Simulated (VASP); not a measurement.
A run of VASP 6.6.1:

File POSCAR:

```
AlGaN2
1.0
    2.9225650159      0.0000000000      0.0000000000
    0.0000000000      2.9225650159      0.0000000000
    0.0000000000      0.0000000000      4.1372293906
Al N Ga
1 2 1
Direct
    0.0000000000      0.0000000000      0.0000000000
    0.0000000000      0.0000000000      0.5000000000
    0.5000000000      0.5000000000      0.0000000000
    0.5000000000      0.5000000000      0.5000000000
```

INCAR.step1

```
SYSTEM = AlGaN2
PREC = Accurate
ENCUT = 660
ISMEAR = 0
SIGMA = 0.01
LREAL = .FALSE.
LASPH = .TRUE.
NELM = 120
NBANDS = 21
GGA = PE
ALGO = Normal
EDIFF = 1E-5
LWAVE = .TRUE.
LCHARG = .FALSE.
GGA_COMPAT = .FALSE.
```

INCAR.step2

```
SYSTEM = AlGaN2
PREC = Accurate
ENCUT = 660
EDIFF = 1E-6
ISMEAR = 0
SIGMA = 0.01
LREAL = .FALSE.
LASPH = .TRUE.
NELM = 120
ALGO = Normal
ISIF = 2
LWAVE = .FALSE.
LCHARG = .TRUE.
METAGGA = R2SCAN
LMIXTAU = .TRUE.
LELF = .TRUE.
LVHAR = .TRUE.
NBANDS = 21
ISTART = 1
GGA_COMPAT = .FALSE.
```

KPOINTS

```
regular mesh
0
G
  6 6 6
  0 0 0
```

Potentials or basis: VASP PAW PBE potentials, release 64 (Al, N, Ga_d).

Run with:

```console
$ cat potpaw_PBE.64/Al/POTCAR potpaw_PBE.64/N/POTCAR potpaw_PBE.64/Ga_d/POTCAR > POTCAR
$ cp INCAR.step1 INCAR
$ mpirun -np 1 vasp_std > vasp.out
$ cp INCAR.step2 INCAR
$ mpirun -np 1 vasp_std > vasp.out
```

Hardware: 1 thread of Intel(R) Xeon(R) Processor (Emerald Rapids) (shared host).

Q: Estimate the wall time of this run.

A: Run time: 72 s on 1 thread of Intel(R) Xeon(R) Processor (Emerald Rapids), on a shared host, peak memory 0.19 GiB. Counts: k points 40.
